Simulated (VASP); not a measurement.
# In14GaP16 (a cell with a defect) in VASP: notebook

The runs below take In14GaP16 (a cell with a defect) through single point, with PBE.

All numbers are computed with VASP 6.6.1; they aren't measurements. Logs are shortened: lines on timing, memory, paths and dates and some standing lists are left out, and cuts for length are marked.

### 1 The cell of the first run

The cell holds a defect, 31 atoms: a = 10.233 Å, b = 10.233 Å, c = 10.233 Å, α = 109.47°, β = 109.47°, γ = 109.47°.

### 2 Single point, PBE

Contents of INCAR:

```
SYSTEM = In14GaP16
  PREC = Accurate
  ENCUT = 400
  EDIFF = 1E-6
  ISMEAR = -1
  SIGMA = 0.01
  LREAL = Auto
  LASPH = .TRUE.
  NELM = 120
  ALGO = Normal
  ISIF = 2
  LWAVE = .FALSE.
  LCHARG = .FALSE.
  GGA = PE
  NELECT = 278.0
  NBANDS = 158
  GGA_COMPAT = .FALSE.
```

Contents of KPOINTS:

```
Automatic mesh
0
Gamma
  1 1 1
  0.25 0.25 0.25
```

Contents of POSCAR:

```
In14GaP16
1.0
   -5.9082634700      5.9082634700     -5.9082634700
    5.9082634700      5.9082634700      5.9082634700
    5.9082634700     -5.9082634700     -5.9082634700
Ga In P
1 14 16
Direct
    0.0109677629      0.0105996858      0.0046599677
   -0.0023379816      0.2483516733      0.7392625618
   -0.0025322531      0.4868656091      0.5004889048
    0.0139090227      0.7649836911      0.2616236470
    0.2486569378     -0.0026868003      0.7392650012
    0.2457944727      0.4818540269      0.2446136686
    0.2489565805      0.7528919215      0.0006418687
    0.4872162022     -0.0029161061      0.5004850995
    0.4822629253      0.2455207550      0.2446457808
    0.5029887171      0.5026431685     -0.0088567895
    0.5073764705      0.7418430847      0.7553240006
    0.7653168800      0.0135648758      0.2616015081
    0.7532193069      0.2486379654      0.0006293369
    0.7421066970      0.5069684416      0.7552745776
    0.7511204808      0.7507900490      0.5034618366
    0.0010785152      0.0007679960      0.7607263791
    0.0278429432      0.2505877690      0.5028041762
    0.0016856366      0.5028498899      0.2518884881
    0.0009034947      0.7661043521      0.0012823471
    0.2509594870      0.0274808902      0.5028201741
    0.2315126247      0.2311329654      0.2522258261
    0.2493014524      0.5000403668     -0.0008545100
    0.2523606094      0.7491547188      0.7495486276
    0.5031689880      0.0013435457      0.2518796632
    0.5003509110      0.2489323304     -0.0008793396
    0.4758441658      0.4755330895      0.7264717435
    0.4960148909      0.7448420141      0.4982134461
    0.7664919007      0.0006063386      0.0012975034
    0.7494717843      0.2519996559      0.7495171073
    0.7452317409      0.4957120005      0.4982516009
    0.7525722050      0.7522368911      0.2523787444
```

Potentials or basis: VASP PAW PBE potentials, release 64 (Ga_d, In_d, P).

Started as:

```sh
> cat potpaw_PBE.64/Ga_d/POTCAR potpaw_PBE.64/In_d/POTCAR potpaw_PBE.64/P/POTCAR > POTCAR
> mpirun -np 1 vasp_std > vasp.out
```

OUTCAR:

```text
SYSTEM = In14GaP16
   PREC = Accurate
   ENCUT = 400
   EDIFF = 1E-6
   ISMEAR = -1
   LREAL = Auto
   LASPH = .TRUE.
   NELM = 120
   ISIF = 2
   GGA = PE
   NELECT = 278.0

 ion  position               nearest neighbor table
   1  0.011  0.011  0.005-  21 2.36  16 2.43  19 2.46  28 2.46
   2  0.998  0.248  0.739-  17 2.55  29 2.59  22 2.60  16 2.63   3 3.99  12 3.99
   3  0.997  0.487  0.500-  17 2.55  30 2.61  23 2.62  18 2.62  12 3.96   2 3.99
   4  0.014  0.765  0.262-  20 2.54  31 2.60  18 2.61  19 2.63   8 3.96   5 3.99
   5  0.249  0.997  0.739-  20 2.55  23 2.59  25 2.60  16 2.63   8 3.99   4 3.99
   6  0.246  0.482  0.245-  21 2.55  22 2.59  18 2.60  27 2.62   9 3.95
   7  0.249  0.753  0.001-  23 2.57  24 2.57  22 2.58  19 2.59
   8  0.487  0.997  0.500-  20 2.55  27 2.61  29 2.62  24 2.62   4 3.96   5 3.99
   9  0.482  0.246  0.245-  21 2.55  25 2.59  24 2.60  30 2.62   6 3.95
  10  0.503  0.503  0.991-  26 2.54  31 2.60  22 2.62  25 2.62  14 3.97  11 3.97
  11  0.507  0.742  0.755-  26 2.54  27 2.61  28 2.61  23 2.62  14 3.92  10 3.97
  12  0.765  0.014  0.262-  17 2.54  31 2.60  24 2.61  28 2.63   3 3.96   2 3.99
  13  0.753  0.249  0.001-  29 2.57  18 2.57  25 2.58  28 2.59
  14  0.742  0.507  0.755-  26 2.54  30 2.61  19 2.61  29 2.62  11 3.92  10 3.97
  15  0.751  0.751  0.503-  27 2.57  30 2.57  31 2.58  16 2.58
  16  0.001  0.001  0.761-   1 2.43  15 2.58   2 2.63   5 2.63
  17  0.028  0.251  0.503-  12 2.54   3 2.55   2 2.55
  18  0.002  0.503  0.252-  13 2.57   6 2.60   4 2.61   3 2.62
  19  0.001  0.766  0.001-   1 2.46   7 2.59  14 2.61   4 2.63
  20  0.251  0.027  0.503-   4 2.54   8 2.55   5 2.55
  21  0.232  0.231  0.252-   1 2.36   9 2.55   6 2.55
  22  0.249  0.500  0.999-   7 2.58   6 2.59   2 2.60  10 2.62
  23  0.252  0.749  0.750-   7 2.57   5 2.59   3 2.62  11 2.62
  24  0.503  0.001  0.252-   7 2.57   9 2.60  12 2.61   8 2.62
  25  0.500  0.249  0.999-  13 2.58   9 2.59   5 2.60  10 2.62
  26  0.476  0.476  0.726-  14 2.54  11 2.54  10 2.54
  27  0.496  0.745  0.498-  15 2.57   8 2.61  11 2.61   6 2.62
  28  0.766  0.001  0.001-   1 2.46  13 2.59  11 2.61  12 2.63
  29  0.749  0.252  0.750-  13 2.57   2 2.59   8 2.62  14 2.62
  30  0.745  0.496  0.498-  15 2.57  14 2.61   3 2.61   9 2.62
  31  0.753  0.752  0.252-  15 2.58  10 2.60  12 2.60   4 2.60

  LATTYP: Found a body centered cubic cell.
 ALAT       =    11.8165269400

  Lattice vectors:

 A1 = (  -5.9082634700,   5.9082634700,  -5.9082634700)
 A2 = (   5.9082634700,   5.9082634700,   5.9082634700)
 A3 = (   5.9082634700,  -5.9082634700,  -5.9082634700)

Analysis of symmetry for initial positions (statically):
=====================================================================
 Subroutine PRICEL returns:
 Original cell was already a primitive cell.

 Routine SETGRP: Setting up the symmetry group for a
 body centered cubic supercell.

 Subroutine GETGRP returns: Found  1 space group operations
 (whereof  1 operations were pure point group operations)
 out of a pool of 48 trial point group operations.

The static configuration has the point symmetry C_1 .

Analysis of symmetry for dynamics (positions and initial velocities):
=====================================================================
 Subroutine PRICEL returns:
 Original cell was already a primitive cell.

 Routine SETGRP: Setting up the symmetry group for a
 body centered cubic supercell.

 Subroutine GETGRP returns: Found  1 space group operations
 (whereof  1 operations were pure point group operations)
 out of a pool of 48 trial point group operations.

The dynamic configuration has the point symmetry C_1 .

 Subroutine INISYM returns: Found  1 space group operations
 (whereof  1 operations are pure point group operations),
 and found     1 'primitive' translations

----------------------------------------------------------------------------------------

                                     Primitive cell

  volume of cell :     824.9727

  direct lattice vectors                    reciprocal lattice vectors
    -5.908263470  5.908263470 -5.908263470     0.000000000  0.084627235 -0.084627235
     5.908263470  5.908263470  5.908263470     0.084627235  0.084627235  0.000000000
     5.908263470 -5.908263470 -5.908263470     0.084627235  0.000000000 -0.084627235

  length of vectors
    10.233412515 10.233412515 10.233412515     0.119680983  0.119680983  0.119680983

  position of ions in fractional coordinates (direct lattice)
     0.010967763  0.010599686  0.004659968
     0.997662018  0.248351673  0.739262562
     0.997467747  0.486865609  0.500488905
     0.013909023  0.764983691  0.261623647
     0.248656938  0.997313200  0.739265001
     0.245794473  0.481854027  0.244613669
[... 23 lines left out ...]
     0.745231741  0.495712000  0.498251601
     0.752572205  0.752236891  0.252378744

  ion indices of the primitive-cell ions
   primitive index   ion index
                 1           1
                 2           2
                 3           3
                 4           4
                 5           5
                 6           6
[... 23 lines left out ...]
                30          30
                31          31

----------------------------------------------------------------------------------------

 KPOINTS: Automatic mesh

Automatic generation of k-mesh.
 Grid dimensions read from file:
 generate k-points for:    1    1    1

 Generating k-lattice:

  Cartesian coordinates                     Fractional coordinates (reciprocal lattice)
     0.000000000  0.084627235 -0.084627235     1.000000000  0.000000000  0.000000000
     0.084627235  0.084627235  0.000000000     0.000000000  1.000000000  0.000000000
     0.084627235  0.000000000 -0.084627235     0.000000000  0.000000000  1.000000000

  Length of vectors
     0.119680983  0.119680983  0.119680983

  Shift w.r.t. Gamma in fractional coordinates (k-lattice)
     0.250000000  0.250000000  0.250000000

 Subroutine IBZKPT returns following result:
 ===========================================

 Found      1 irreducible k-points:

 Following reciprocal coordinates:
            Coordinates               Weight
  0.250000  0.250000  0.250000      2.000000
   k-points           NKPTS =      1   k-points in BZ     NKDIM =      1   number of bands    NBANDS=    158
   number of dos      NEDOS =    301   number of ions     NIONS =     31
   total plane-waves  NPLWV = 343000
   dimension x,y,z NGX =    70 NGY =   70 NGZ =   70
   dimension x,y,z NGXF=   140 NGYF=  140 NGZF=  140
   ions per type =               1  14  16
   NGX,Y,Z   is equivalent  to a cutoff of  11.37, 11.37, 11.37 a.u.
   NGXF,Y,Z  is equivalent  to a cutoff of  22.74, 22.74, 22.74 a.u.
 SYSTEM =  In14GaP16
   PREC   = accura    normal or accurate (medium, high low for compatibility)
   ISTART =      0    job   : 0-new  1-cont  2-samecut
   ICHARG =      2    charge: 1-file 2-atom 10-const
   ISPIN  =      1    spin polarized calculation?
   LNONCOLLINEAR =      F non collinear calculations
   LSORBIT =      F    spin-orbit coupling
   LASPH  =      T    aspherical Exc in radial PAW
   ENCUT  =  400.0 eV  29.40 Ry    5.42 a.u.  16.69 16.69 16.69*2*pi/ulx,y,z
   NELM   =    120;   NELMIN=  2; NELMDL= -5     # of ELM steps
   EDIFF  = 0.1E-05   stopping-criterion for ELM
   LREAL  =      T    real-space projection
   EDIFFG = 0.1E-04   stopping-criterion for IOM
   NSW    =      0    number of steps for IOM
   IBRION =     -1    ionic relax: 0-MD 1-quasi-New 2-CG
   NFREE  =      0    steps in history (QN), initial steepest desc. (CG)
   ISIF   =      2    stress and relaxation
   ISYM   =      2    0-nonsym 1-usesym 2-fastsym
   POTIM  = 0.5000    time-step for ionic-motion
   TEBEG  =    0.0;   TEEND  =   0.0 temperature during run
   PSTRESS=    0.0 pullay stress
   NELECT =     278.0000    total number of electrons
   NUPDOWN=      -1.0000    fix difference up-down
   EMIN   =  10.00;   EMAX   =-10.00  energy-range for DOS
   EFERMI =   0.00;   METHOD = LEGACY
   ISMEAR =    -1;   SIGMA  =   0.01  broadening in eV -4-tet -1-fermi 0-gaus
   EFERMI_NEDOS =   21; number of points for ismear=-14 and -15
   IALGO  =     38    algorithm
   IMIX   =      4    mixing-type and parameters
     AMIX     =   0.40;   BMIX     =  1.00
     AMIX_MAG =   1.60;   BMIX_MAG =  1.00
  volume/ion in A,a.u.               =      26.61       179.59
  Fermi-wavevector in a.u.,A,eV,Ry     =   1.139226  2.152825 17.658131  1.297836
  Thomas-Fermi vector in A             =   2.275930
   LORBIT       =      0    0 simple, 1 ext, 2 COOP (PROOUT), +10 PAW based schemes
   GGA     = PE    functional components
   LHFCALC =     F    Hartree Fock is set to
   AEXX    =    0.0000 exact exchange contribution
   IVDW    =     0    specifies the selected vdW correction
   LEPSILON=     F    determine dielectric tensor
   LRPA    =     F    only Hartree local field effects (RPA)
 non-spin polarized calculation
  energy-cutoff  :      400.00
  volume of cell :      824.97
 maximum number of plane-waves:     14996
 NGX is ok and might be reduce to    70
   NGX = 33   NGY = 33   NGZ = 33

 number of electron     278.0000001 magnetization

 Free energy of the ion-electron system (eV)
  ---------------------------------------------------
  ext. energy  EPLUGINS =         0.00000000
  ---------------------------------------------------
  free energy    TOTEN  =      -113.70968635 eV

  energy without entropy =     -113.70968635  energy(sigma->0) =     -113.70968635

 E-fermi :   4.7102     XC(G=0):  -9.0766

 val. band max:        4.4583205942   @ k =   0.2500   0.2500   0.2500
 cond. band min:       6.0791243707   @ k =   0.2500   0.2500   0.2500
 fundamental gap:      1.6208037765
 Fermi energy:         4.7102101909

 k-point     1 :       0.2500    0.2500    0.2500
  band No.  band energies     occupation
      1     -10.0640      2.00000
      2     -10.0591      2.00000
      3     -10.0407      2.00000
      4      -9.9755      2.00000
      5      -9.9693      2.00000
      6      -9.9202      2.00000
[... 143 lines left out ...]
    150       6.9540      0.00000
    151       7.0007      0.00000
 [bands above 151 left out]

------------------------ aborting loop because EDIFF is reached ----------------------------------------

  FORCE on cell =-STRESS in cart. coord.  units (eV):
  Direction    XX          YY          ZZ          XY          YZ          ZX
  --------------------------------------------------------------------------------------
  -------------------------------------------------------------------------------------
  Total       26.7521084     25.9915245     26.7508602     -0.0244916      0.0245978     -0.5747792
  in kB       51.9552028     50.4780748     51.9527787     -0.0475650      0.0477714     -1.1162773
  external PRESSURE =      51.4620188 kB  Pullay stress =       0.0000000 kB

 VOLUME and BASIS-vectors are now :
 -----------------------------------------------------------------------------
  energy-cutoff  :      400.00
  volume of cell :      824.97
      direct lattice vectors                 reciprocal lattice vectors
    -5.908263470  5.908263470 -5.908263470     0.000000000  0.084627235 -0.084627235
     5.908263470  5.908263470  5.908263470     0.084627235  0.084627235  0.000000000
     5.908263470 -5.908263470 -5.908263470     0.084627235  0.000000000 -0.084627235

 POSITION                                       TOTAL-FORCE (eV/Angst)
 -----------------------------------------------------------------------------------
      0.02536      0.09989     -0.02971         0.006204      0.010871     -0.005224
     -0.05936      2.99402     -8.79488        -0.002800      0.004664      0.005067
     -0.05975      5.81281     -5.97379        -0.002593     -0.007975     -0.004014
      5.98329      3.05616      2.89181         0.006473      0.003528     -0.005962
      8.79103      2.99375      0.05549        -0.006201      0.004197      0.003247
      2.83994      2.85390     -0.05054        -0.004868     -0.002566     -0.004541
[... 23 lines left out ...]
      1.46957      4.38802     -4.41803        -0.000932      0.002144     -0.002546
      1.48914      7.39969     -1.49310        -0.004758     -0.002924      0.004370
 -----------------------------------------------------------------------------------
    total drift:                                0.002006      0.000304     -0.001228

  FREE ENERGIE OF THE ION-ELECTRON SYSTEM (eV)
  ---------------------------------------------------
  free  energy   TOTEN  =      -113.7096863479 eV

  energy  without entropy=     -113.7096863479  energy(sigma->0) =     -113.70968635
```

It used 320 s of CPU time on 1 thread of Intel(R) Xeon(R) Processor (Emerald Rapids) (shared host).

What came out:

- Free energy: -113.7097 eV
- Largest force: 0.014 eV/Å

Forces on the atoms (eV/Å):
```
Ga   0.006  0.011 -0.005
In  -0.003  0.005  0.005
In  -0.003 -0.008 -0.004
In   0.006  0.004 -0.006
In  -0.006  0.004  0.003
In  -0.005 -0.003 -0.005
In  -0.001  0.001  0.000
In   0.004 -0.008  0.005
In   0.003 -0.004  0.004
In  -0.003  0.005  0.003
In  -0.003 -0.006 -0.004
In   0.006  0.003 -0.006
In   0.000  0.002  0.000
In   0.006 -0.005  0.002
In   0.000  0.001  0.000
P    0.000 -0.003 -0.001
P    0.002  0.000  0.002
P    0.000  0.001  0.003
P   -0.005 -0.003  0.000
P   -0.001  0.000 -0.001
P   -0.002 -0.002  0.003
P    0.002 -0.002 -0.001
P    0.002  0.002  0.003
P   -0.002  0.003 -0.001
P    0.001  0.000 -0.003
P    0.000  0.002  0.000
P    0.003  0.002  0.000
P    0.000 -0.003  0.005
P   -0.003  0.002 -0.002
P   -0.001  0.002 -0.003
P   -0.005 -0.003  0.004
```

Levels at points of the mesh, in eV from the Fermi level:
| k point | band 135 | band 136 | band 137 | band 138 | band 139 | band 140 | band 141 | band 142 | band 143 | band 144 |
| --- | --- | --- | --- | --- | --- | --- | --- | --- | --- | --- |
| (0.25, 0.25, 0.25) | -0.72 | -0.71 | -0.30 | -0.25 | -0.25 | 1.37 | 1.44 | 1.45 | 1.71 | 2.00 |

Caveat: the k points lie up to 0.75 Å⁻¹ apart; the cell carries a net charge on a neutralising background, which shifts energy and pressure; the cell is charged against a uniform background, so pressure and absolute levels hang on convention; spin-orbit coupling is left out, which moves the levels of the heavy elements.

(Part 1 of 3 ends here.)
